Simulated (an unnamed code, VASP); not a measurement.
## One calculation of Ru, two programs

```
Ru
1.0
     4.56072    0.00000    0.00000
    -2.28036    3.94970    0.00000
     0.00000    0.00000    7.52674
Ru
4
Direct
  0.66667 0.33333 0.06291
  0.33333 0.66667 0.56291
  0.66667 0.33333 0.43709
  0.33333 0.66667 0.93709
```

Alike in both runs: task relaxation of cell and atoms; functional PBEsol; k mesh 6 × 6 × 4; occupations gaussian, width 0.1 eV; no spin polarisation.

```csv
,VASP,unnamed code
version,VASP 6.6.1,unnamed code
potentials or method,"VASP PAW PBE potentials, release 64 (Ru_pv), cutoff 600 eV","scalar-relativistic, plane waves, PAW"
valence electrons in the cell,56,64
```

|  | VASP | unnamed code | unnamed code less VASP |
| --- | --- | --- | --- |
| gap on the k mesh at the Fermi level, each at its own relaxed structure (eV) | none | none | - |
| relaxed volume (Å³/atom) | 19.07 | 19.03 | -0.043 |
| relaxed length of the cell vector where the two differ most in proportion (Å) | 3.991 | 3.988 | -0.0031 |

VASP's potentials were made for PBE, not for PBEsol. A gap of «none» marks a metal or a gap that the smearing closes. VASP's potentials hold 56 valence electrons a cell and the unnamed code's 64, so a difference there can come from the potentials and not from the codes.

Noted on VASP's run: the volume moved by over 15 %.

Time and hardware:

- unnamed code: 65 s of wall time on 1 thread of an Intel Xeon Platinum 8175M (Skylake/Cascade Lake), started by `dft run input.yaml --threads 1 --pin off --max-ram 2560MiB --backend cpu --events-out ev --progress --plain --runs-dir out`.

Each run was timed once on a shared host, so it is rough. The unnamed code's time covers its whole relaxation, of 10 steps. The unnamed code was a development build.
